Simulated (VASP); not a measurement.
# TePb (Fm-3m) in VASP: a series of runs

Runs on TePb. Level: r2SCAN. Tasks: single point, relaxation of cell and atoms.

All numbers are computed with VASP 6.6.1; they aren't measurements. Logs are shortened: lines on timing, memory, paths and dates and some standing lists are left out, and cuts for length are marked.

### Step 1. The cell of the first run

The structure is cubic, space group Fm-3m (No. 225). Conventional cell: a = 6.079 Å, b = 6.079 Å, c = 6.079 Å, α = 90.00°, β = 90.00°, γ = 90.00°. Te (site symmetry m-3m) has 6 Pb at 3.04 Å within 4.0 Å. Pb (site symmetry m-3m) has 6 Te at 3.04 Å within 4.0 Å.

### Step 2. Single point, r2SCAN

The input, POSCAR:

```
TePb
1.0
    3.0395925192      3.0395925192      0.0000000000
   -3.0395925192      3.0395925192      0.0000000000
    0.0000000000      3.0395925192      3.0395925192
Te Pb
1 1
Direct
    0.5000000000      0.5000000000      0.0000000000
    0.0000000000      0.0000000000      0.0000000000
```

The input, INCAR.step1:

```
SYSTEM = TePb
PREC = Accurate
ENCUT = 550
ISMEAR = 0
SIGMA = 0.01
LREAL = .False.
LASPH = .True.
NELM = 120
NBANDS = 17
GGA = PE
ALGO = Normal
EDIFF = 1E-5
LWAVE = .True.
LCHARG = .False.
GGA_COMPAT = .False.
```

The input, INCAR.step2:

```
SYSTEM = TePb
PREC = Accurate
ENCUT = 550
EDIFF = 1E-6
ISMEAR = 0
SIGMA = 0.01
LREAL = .False.
LASPH = .True.
NELM = 120
ALGO = Normal
ISIF = 2
LWAVE = .False.
LCHARG = .False.
METAGGA = R2SCAN
LMIXTAU = .True.
NBANDS = 17
ISTART = 1
GGA_COMPAT = .False.
```

The input, KPOINTS:

```
regular mesh
0
Gamma
  6 6 6
  0 0 0
```

Potentials or basis: VASP PAW PBE potentials, release 64 (Te, Pb_d).

Run with:

```sh
$ cat potpaw_PBE.64/Te/POTCAR potpaw_PBE.64/Pb_d/POTCAR > POTCAR
$ cp INCAR.step1 INCAR
$ mpirun -np 1 vasp_std > vasp.out
$ cp INCAR.step2 INCAR
$ mpirun -np 1 vasp_std > vasp.out
```

OUTCAR:

```text
SYSTEM = TePb
   PREC = Accurate
   ENCUT = 550
   EDIFF = 1E-6
   ISMEAR = 0
   LREAL = .False.
   LASPH = .True.
   NELM = 120
   ISIF = 2
   METAGGA = R2SCAN
   ISTART = 1

 ion  position               nearest neighbor table
   1  0.500  0.500  0.000-   2 3.04   2 3.04   2 3.04   2 3.04   2 3.04   2 3.04
   2  0.000  0.000  0.000-   1 3.04   1 3.04   1 3.04   1 3.04   1 3.04   1 3.04

  LATTYP: Found a face centered cubic cell.
 ALAT       =     6.0791850384

  Lattice vectors:

 A1 = (   0.0000000000,   3.0395925192,   3.0395925192)
 A2 = (   3.0395925192,   0.0000000000,   3.0395925192)
 A3 = (   3.0395925192,   3.0395925192,   0.0000000000)

Analysis of symmetry for initial positions (statically):
=====================================================================
 Subroutine PRICEL returns:
 Original cell was already a primitive cell.

 Routine SETGRP: Setting up the symmetry group for a
 face centered cubic supercell.

 Subroutine GETGRP returns: Found 48 space group operations
 (whereof 48 operations were pure point group operations)
 out of a pool of 48 trial point group operations.

The static configuration has the point symmetry O_h .

Analysis of symmetry for dynamics (positions and initial velocities):
=====================================================================
 Subroutine PRICEL returns:
 Original cell was already a primitive cell.

 Routine SETGRP: Setting up the symmetry group for a
 face centered cubic supercell.

 Subroutine GETGRP returns: Found 48 space group operations
 (whereof 48 operations were pure point group operations)
 out of a pool of 48 trial point group operations.

The dynamic configuration has the point symmetry O_h .

 Subroutine INISYM returns: Found 48 space group operations
 (whereof 48 operations are pure point group operations),
 and found     1 'primitive' translations

----------------------------------------------------------------------------------------

                                     Primitive cell

  volume of cell :      56.1663

  direct lattice vectors                    reciprocal lattice vectors
     3.039592519  3.039592519  0.000000000     0.164495733  0.164495733 -0.164495733
    -3.039592519  3.039592519  0.000000000    -0.164495733  0.164495733 -0.164495733
     0.000000000  3.039592519  3.039592519     0.000000000  0.000000000  0.328991466

  length of vectors
     4.298632965  4.298632965  4.298632965     0.284914967  0.284914967  0.328991466

  position of ions in fractional coordinates (direct lattice)
     0.500000000  0.500000000  0.000000000
     0.000000000  0.000000000  0.000000000

  ion indices of the primitive-cell ions
   primitive index   ion index
                 1           1
                 2           2

----------------------------------------------------------------------------------------

 KPOINTS: regular mesh

Automatic generation of k-mesh.
 Grid dimensions read from file:
 generate k-points for:    6    6    6

 Generating k-lattice:

  Cartesian coordinates                     Fractional coordinates (reciprocal lattice)
     0.027415956  0.027415956 -0.027415956     0.166666667  0.000000000  0.000000000
    -0.027415956  0.027415956 -0.027415956     0.000000000  0.166666667  0.000000000
     0.000000000  0.000000000  0.054831911     0.000000000  0.000000000  0.166666667

  Length of vectors
     0.047485828  0.047485828  0.054831911

  Shift w.r.t. Gamma in fractional coordinates (k-lattice)
     0.000000000  0.000000000  0.000000000

 Subroutine IBZKPT returns following result:
 ===========================================

 Found     16 irreducible k-points:

 Following reciprocal coordinates:
            Coordinates               Weight
  0.000000  0.000000  0.000000      1.000000
  0.166667  0.000000  0.000000      8.000000
  0.333333  0.000000  0.000000      8.000000
  0.500000  0.000000  0.000000      4.000000
  0.166667  0.166667  0.000000     12.000000
  0.333333  0.166667  0.000000     24.000000
[... 8 lines left out ...]
  0.500000  0.333333  0.166667     24.000000
  0.500000  0.500000  0.166667     12.000000
   k-points           NKPTS =     16   k-points in BZ     NKDIM =     16   number of bands    NBANDS=     17
   number of dos      NEDOS =    301   number of ions     NIONS =      2
   total plane-waves  NPLWV =  46656
   dimension x,y,z NGX =    36 NGY =   36 NGZ =   36
   dimension x,y,z NGXF=    72 NGYF=   72 NGZF=   72
   ions per type =               1   1
   NGX,Y,Z   is equivalent  to a cutoff of  13.92, 13.92, 13.92 a.u.
   NGXF,Y,Z  is equivalent  to a cutoff of  27.85, 27.85, 27.85 a.u.
 SYSTEM =  TePb
   PREC   = accura    normal or accurate (medium, high low for compatibility)
   ISTART =      1    job   : 0-new  1-cont  2-samecut
   ICHARG =      0    charge: 1-file 2-atom 10-const
   ISPIN  =      1    spin polarized calculation?
   LNONCOLLINEAR =      F non collinear calculations
   LSORBIT =      F    spin-orbit coupling
   LASPH  =      T    aspherical Exc in radial PAW
   ENCUT  =  550.0 eV  40.42 Ry    6.36 a.u.   8.22  8.22  8.22*2*pi/ulx,y,z
   NELM   =    120;   NELMIN=  2; NELMDL=  0     # of ELM steps
   EDIFF  = 0.1E-05   stopping-criterion for ELM
   LREAL  =      F    real-space projection
   EDIFFG = 0.1E-04   stopping-criterion for IOM
   NSW    =      0    number of steps for IOM
   IBRION =     -1    ionic relax: 0-MD 1-quasi-New 2-CG
   NFREE  =      0    steps in history (QN), initial steepest desc. (CG)
   ISIF   =      2    stress and relaxation
   ISYM   =      2    0-nonsym 1-usesym 2-fastsym
   POTIM  = 0.5000    time-step for ionic-motion
   TEBEG  =    0.0;   TEEND  =   0.0 temperature during run
   PSTRESS=    0.0 pullay stress
   NELECT =      20.0000    total number of electrons
   NUPDOWN=      -1.0000    fix difference up-down
   EMIN   =  10.00;   EMAX   =-10.00  energy-range for DOS
   EFERMI =   0.00;   METHOD = LEGACY
   ISMEAR =     0;   SIGMA  =   0.01  broadening in eV -4-tet -1-fermi 0-gaus
   EFERMI_NEDOS =   21; number of points for ismear=-14 and -15
   IALGO  =     38    algorithm
   IMIX   =      4    mixing-type and parameters
     AMIX     =   0.40;   BMIX     =  1.00
     AMIX_MAG =   1.60;   BMIX_MAG =  1.00
  volume/ion in A,a.u.               =      28.08       189.51
  Fermi-wavevector in a.u.,A,eV,Ry     =   1.160360  2.192763 18.319369  1.346436
  Thomas-Fermi vector in A             =   2.296943
   LORBIT       =      0    0 simple, 1 ext, 2 COOP (PROOUT), +10 PAW based schemes
   METAGGA = R2SCAN    functional components
   LHFCALC =     F    Hartree Fock is set to
   AEXX    =    0.0000 exact exchange contribution
   IVDW    =     0    specifies the selected vdW correction
   LEPSILON=     F    determine dielectric tensor
   LRPA    =     F    only Hartree local field effects (RPA)
 non-spin polarized calculation
 Gauss-broadening in eV      SIGMA  =   0.01
  energy-cutoff  :      550.00
  volume of cell :       56.17
 maximum number of plane-waves:      1676
 NGX is ok and might be reduce to    36

 number of electron      19.9999999 magnetization

 Free energy of the ion-electron system (eV)
  ---------------------------------------------------
  ext. energy  EPLUGINS =         0.00000000
  ---------------------------------------------------
  free energy    TOTEN  =       -82.18019189 eV

  energy without entropy =      -82.18019189  energy(sigma->0) =      -82.18019189

 E-fermi :   8.3601     XC(G=0): -10.7348

 val. band max:        8.3160374386   @ k =   0.5000   0.0000   0.0000
 cond. band min:       8.7981374289   @ k =   0.5000   0.0000   0.0000
 fundamental gap:      0.4820999903
 Fermi energy:         8.3601363085

 k-point     1 :       0.0000    0.0000    0.0000
  band No.  band energies     occupation
      1      -9.6587      2.00000
      2      -9.6587      2.00000
      3      -9.6251      2.00000
      4      -9.6251      2.00000
      5      -9.6251      2.00000
      6      -6.1588      2.00000
[... 9 lines left out ...]
     16      13.8518      0.00000
     17      15.2464      0.00000

 k-point     2 :       0.1667    0.0000    0.0000
  band No.  band energies     occupation
      1      -9.6678      2.00000
      2      -9.6678      2.00000
      3      -9.6247      2.00000
      4      -9.6172      2.00000
      5      -9.6172      2.00000
      6      -5.8418      2.00000
[... 9 lines left out ...]
     16      14.4564      0.00000
     17      17.4504      0.00000

 k-point     3 :       0.3333    0.0000    0.0000
  band No.  band energies     occupation
      1      -9.6886      2.00000
      2      -9.6886      2.00000
      3      -9.6247      2.00000
      4      -9.5988      2.00000
      5      -9.5988      2.00000
      6      -4.9471      2.00000
[... 9 lines left out ...]
     16      16.0192      0.00000
     17      20.8719      0.00000

 k-point     4 :       0.5000    0.0000    0.0000
  band No.  band energies     occupation
      1      -9.6993      2.00000
      2      -9.6993      2.00000
      3      -9.6252      2.00000
      4      -9.5892      2.00000
      5      -9.5892      2.00000
      6      -4.0912      2.00000
[... 9 lines left out ...]
     16      17.7318      0.00000
     17      18.4119      0.00000
[... 183 lines left out ...]
      1      -9.7559      2.00000
      2      -9.6674      2.00000
      3      -9.6264      2.00000
      4      -9.5943      2.00000
      5      -9.5852      2.00000
      6      -4.1973      2.00000
[... 9 lines left out ...]
     16      17.6641      0.00000
     17      18.5543      0.00000

 k-point    15 :       0.5000    0.3333    0.1667
  band No.  band energies     occupation
      1      -9.7658      2.00000
      2      -9.6760      2.00000
      3      -9.6123      2.00000
      4      -9.6063      2.00000
      5      -9.5772      2.00000
      6      -3.5273      2.00000
[... 9 lines left out ...]
     16      19.0030      0.00000
     17      19.4324      0.00000

 k-point    16 :       0.5000    0.5000    0.1667
  band No.  band energies     occupation
      1      -9.8028      2.00000
      2      -9.6582      2.00000
      3      -9.6297      2.00000
      4      -9.5907      2.00000
      5      -9.5695      2.00000
      6      -3.3726      2.00000
[... 9 lines left out ...]
     16      20.1494      0.00000
     17      20.4211      0.00000

------------------------ aborting loop because EDIFF is reached ----------------------------------------

  FORCE on cell =-STRESS in cart. coord.  units (eV):
  Direction    XX          YY          ZZ          XY          YZ          ZX
  --------------------------------------------------------------------------------------
  -------------------------------------------------------------------------------------
  Total        5.2708767      5.2708767      5.2708767     -0.0000000     -0.0000000      0.0000000
  in kB      150.3548149    150.3548149    150.3548149     -0.0000000     -0.0000000      0.0000000
  external PRESSURE =     150.3548149 kB  Pullay stress =       0.0000000 kB

 VOLUME and BASIS-vectors are now :
 -----------------------------------------------------------------------------
  energy-cutoff  :      550.00
  volume of cell :       56.17
      direct lattice vectors                 reciprocal lattice vectors
     3.039592519  3.039592519  0.000000000     0.164495733  0.164495733 -0.164495733
    -3.039592519  3.039592519  0.000000000    -0.164495733  0.164495733 -0.164495733
     0.000000000  3.039592519  3.039592519     0.000000000  0.000000000  0.328991466

 POSITION                                       TOTAL-FORCE (eV/Angst)
 -----------------------------------------------------------------------------------
      0.00000      3.03959      0.00000        -0.000000      0.000000      0.000000
      0.00000      0.00000      0.00000         0.000000     -0.000000      0.000000
 -----------------------------------------------------------------------------------
    total drift:                                0.000000      0.000000     -0.000000

  FREE ENERGIE OF THE ION-ELECTRON SYSTEM (eV)
  ---------------------------------------------------
  free  energy   TOTEN  =       -82.1801918894 eV

  energy  without entropy=      -82.1801918894  energy(sigma->0) =      -82.18019189
```

Run time: 79 s. Hardware: 1 thread of Intel Xeon 8481C, shared host; peak memory 0.21 GiB.

What came out:

* Free energy: -82.1802 eV
* Pressure: 15.0 GPa
* Band gap on the k mesh: 0.48 eV

Caveat: the cell stands under pressure; the PAW data sets were made with another functional, which shifts forces and pressure a little; spin-orbit coupling is left out, which moves the levels of the heavy elements.

### Step 3. Relaxation of cell and atoms, r2SCAN, target pressure -2 GPa, at which the enthalpy is minimised

This run uses another cell than the first one, of 34.90 Å³/atom.

The input, POSCAR:

```
TePb
1.0
    3.2679083808      3.2679083808      0.0000000000
   -3.2679083808      3.2679083808      0.0000000000
    0.0000000000      3.2679083808      3.2679083808
Te Pb
1 1
Direct
    0.5000000000      0.5000000000      0.0000000000
    0.0000000000      0.0000000000      0.0000000000
```

The input, INCAR.step1:

```
SYSTEM = TePb
PREC = Accurate ; ENCUT = 550
ISMEAR = 0 ; SIGMA = 0.01
LREAL = .FALSE. ; LASPH = .TRUE.
NELM = 120 ; GGA = PE
ALGO = Normal ; EDIFF = 1E-5
LWAVE = .TRUE. ; LCHARG = .FALSE.
GGA_COMPAT = .FALSE. ; IBRION = 2
ISIF = 3 ; EDIFFG = -0.005
NELMIN = 4 ; NSW = 100
```

The input, INCAR.step2:

```
SYSTEM = TePb
PREC = Accurate ; ENCUT = 550
EDIFF = 1E-7 ; ISMEAR = 0
SIGMA = 0.01 ; LREAL = .FALSE.
LASPH = .TRUE. ; NELM = 120
ALGO = Normal ; ISIF = 3
LWAVE = .FALSE. ; LCHARG = .FALSE.
METAGGA = R2SCAN ; LMIXTAU = .TRUE.
IBRION = 2 ; NSW = 100
EDIFFG = -0.002 ; PSTRESS = -20.0
ISTART = 1 ; GGA_COMPAT = .FALSE.
NELMIN = 4
```

The input, KPOINTS:

```
regular mesh
0
G
  6 6 6
  0 0 0
```

Potentials or basis: VASP PAW PBE potentials, release 64 (Te, Pb_d).

Run with:

```sh
$ cat potpaw_PBE.64/Te/POTCAR potpaw_PBE.64/Pb_d/POTCAR > POTCAR
$ cp INCAR.step1 INCAR
$ mpirun -np 1 vasp_std > vasp.out
$ cp INCAR.step2 INCAR
$ mpirun -np 1 vasp_std > vasp.out
```

Run time: 6.4 min. Hardware: 1 thread of Intel Xeon 8481C, shared host; peak memory 0.24 GiB.

The run converged. Its results:

- Free energy: -82.6817 eV
- Relaxed volume: 36.78 Å³/atom
- Relaxed cell: a = 4.703 Å, b = 4.703 Å, c = 4.703 Å, α = 60.00°, β = 60.00°, γ = 90.00°
- Space group after relaxing (to 0.1 Å): Fm-3m (No. 225)
- Energy change on relaxing (the run minimises the enthalpy): +12.4 meV/atom
- Ionic steps: 3
- Pressure after relaxing: -2.0 GPa
- Band gap on the k mesh: 1.19 eV

Step by step:
```tsv
step	energy change (eV)	largest force (eV/Å)	pressure (GPa)	volume (Å³)
1	0.0000	0.0000	-0.01	69.80
2	0.0343	0.0000	-2.30	74.27
3	0.0248	0.0000	-1.99	73.56
```

Final structure:
```xyz
2
Lattice="3.3257 3.3257 0.0000 -3.3257 3.3257 0.0000 0.0000 3.3257 3.3257" Properties=species:S:1:pos:R:3 pbc="T T T"
Te    0.0000    3.3257    0.0000
Pb    0.0000    3.3257    3.3257
```

Levels at points of the mesh, in eV from the valence-band top:
```csv
k point,band 7,band 8,band 9,band 10,band 11,band 12,band 13,band 14
"(0.00, 0.00, 0.00)",-5.85,-1.14,-1.14,-1.14,4.26,4.26,4.26,6.40
"(0.50, 0.00, 0.00)",-8.44,-0.72,-0.72,0.00,1.19,1.64,1.64,8.84
"(0.50, 0.50, 0.00)",-7.36,-3.99,-2.45,-2.45,3.96,5.52,5.52,6.67
```

Caveat: the cell is relaxed towards a set pressure, so the run minimises the enthalpy, not the energy; the PAW data sets were made with another functional, which shifts forces and pressure a little; spin-orbit coupling is left out, which moves the levels of the heavy elements. A k mesh can miss the band edges.

### Step 4. Relaxation of cell and atoms, r2SCAN, target pressure 2 GPa, at which the enthalpy is minimised

This run uses another cell than the first one, of 34.90 Å³/atom.

POSCAR is that of step 3.

The input, INCAR.step1:

```
SYSTEM = TePb
ALGO = Normal
EDIFF = 1E-5
EDIFFG = -0.005
ENCUT = 550
GGA = PE
GGA_COMPAT = .False.
IBRION = 2
ISIF = 3
ISMEAR = 0
LASPH = .True.
LCHARG = .False.
LREAL = .False.
LWAVE = .True.
NELM = 120
NELMIN = 4
NSW = 100
PREC = Accurate
SIGMA = 0.01
```

The input, INCAR.step2:

```
SYSTEM = TePb
ALGO = Normal
EDIFF = 1E-7
EDIFFG = -0.002
ENCUT = 550
GGA_COMPAT = .False.
IBRION = 2
ISIF = 3
ISMEAR = 0
ISTART = 1
LASPH = .True.
LCHARG = .False.
LMIXTAU = .True.
LREAL = .False.
LWAVE = .False.
METAGGA = R2SCAN
NELM = 120
NELMIN = 4
NSW = 100
PREC = Accurate
PSTRESS = 20.0
SIGMA = 0.01
```

The input, KPOINTS:

```
k-points
0
Gamma
  6 6 6
  0 0 0
```

Run with:

```sh
$ cat potpaw_PBE.64/Te/POTCAR potpaw_PBE.64/Pb_d/POTCAR > POTCAR
$ cp INCAR.step1 INCAR
$ mpirun -np 1 vasp_std > vasp.out
$ cp INCAR.step2 INCAR
$ mpirun -np 1 vasp_std > vasp.out
```

Wall time 5.5 min (1 thread of Intel Xeon (Emerald Rapids), shared host); peak memory 0.24 GiB.

The run converged. Its results:

```
Free energy                                                : -82.6890 eV
Relaxed volume                                             : 33.43 Å³/atom
Relaxed cell                                               : a = 4.556 Å, b = 4.556 Å, c = 4.556 Å, α = 60.00°, β = 60.00°, γ = 90.00°
Space group after relaxing (to 0.1 Å)                      : Fm-3m (No. 225)
Energy change on relaxing (the run minimises the enthalpy) : +8.8 meV/atom
Ionic steps                                                : 3
Pressure after relaxing                                    : 2.0 GPa
Band gap on the k mesh                                     : 1.00 eV
```

Step by step:
| step | energy change (eV) | largest force (eV/Å) | pressure (GPa) | volume (Å³) |
| --- | --- | --- | --- | --- |
| 1 | 0.0000 | 0.0000 | -0.01 | 69.80 |
| 2 | 0.0397 | 0.0000 | 3.13 | 65.47 |
| 3 | 0.0175 | 0.0000 | 2.01 | 66.86 |

Final structure:
```
Te Pb
1.0
     3.22136    3.22136    0.00000
    -3.22136    3.22136    0.00000
     0.00000    3.22136    3.22136
Te Pb
1 1
Direct
  0.50000 0.50000 0.00000
  0.00000 0.00000 0.00000
```

Levels at points of the mesh, in eV from the valence-band top:
| k point | band 8 | band 9 | band 10 | band 11 | band 12 | band 13 |
| --- | --- | --- | --- | --- | --- | --- |
| (0.00, 0.00, 0.00) | -1.54 | -1.54 | -1.54 | 4.35 | 4.35 | 4.35 |
| (0.50, 0.00, 0.00) | -1.06 | -1.06 | 0.00 | 1.00 | 1.38 | 1.38 |
| (0.50, 0.50, 0.00) | -4.78 | -3.04 | -3.04 | 3.54 | 5.85 | 5.85 |

Caveat: the cell is relaxed towards a set pressure, so the run minimises the enthalpy, not the energy; the PAW data sets were made with another functional, which shifts forces and pressure a little; spin-orbit coupling is left out, which moves the levels of the heavy elements. A k mesh can miss the band edges.

### Step 5. Overview

| task | cell | gap on the mesh (eV) | pressure (GPa) |
| --- | --- | --- | --- |
| single point | a = 4.299 Å, angles 60.0, 60.0, 90.0°, 2 atoms | 0.48 | 15.0 |
| relaxation of cell and atoms | relaxed to -2 GPa from a = 4.622 Å, angles 60.0, 60.0, 90.0°, 2 atoms | 1.19 | -2.0 |
| relaxation of cell and atoms | relaxed to 2 GPa from a = 4.622 Å, angles 60.0, 60.0, 90.0°, 2 atoms | 1.00 | 2.0 |

Alike in all rows: level r2SCAN; potentials or basis VASP PAW PBE potentials, release 64 (Te, Pb_d); no spin polarisation; k mesh 6 × 6 × 6; cutoff (eV) 550; smearing gaussian 0.01 eV.

Caveats: the PAW data sets were made with another functional, which shifts forces and pressure a little; spin-orbit coupling is left out, which moves the levels of the heavy elements; the cell is relaxed towards a set pressure, so the run minimises the enthalpy, not the energy (at least some runs); the cell stands under pressure (at least some runs).

Total energies depend on the potentials used, so only differences within one code and one set of settings carry meaning.
